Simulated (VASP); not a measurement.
# La: single point with revPBE

La:

```
La
1.0
     3.45521    0.00000    0.00000
     0.00000    3.45521    0.00000
     0.00000    0.00000    3.45521
La
1
Direct
  0.00000 0.00000 0.00000
```

This isn't the form of La at room conditions, which is double hcp.

| Item | Value |
| --- | --- |
| Program | VASP 6.6.1 |
| Task | single point |
| Functional | revPBE |
| Potentials or basis | VASP PAW PBE potentials, release 64 (La) |
| Cutoff | 500 eV |
| k mesh | 15 × 15 × 15 |
| Occupations | fermi-dirac, width 0.1 eV |
| Spin | no spin polarisation |

```yaml
Pressure: -1.4 GPa
Band_gap_on_the_k_mesh: zero (an odd number of electrons rules out a gap without spin polarisation)
```

Levels at points of the mesh, in eV from the Fermi level:
```
           k point  band 2  band 3  band 4  band 5  band 6  band 7  band 8  band 9
(0.00, 0.00, 0.00)  -16.20  -16.20  -16.20   -2.90   -0.93   -0.93    1.65    1.65
```

It took 54 s on 1 thread of Intel Xeon 8481C, with other jobs on the host, peak memory 0.21 GiB.

Caveat: the PAW data sets were made with another functional, which shifts forces and pressure a little; spin-orbit coupling is left out, which moves the levels of the heavy elements.
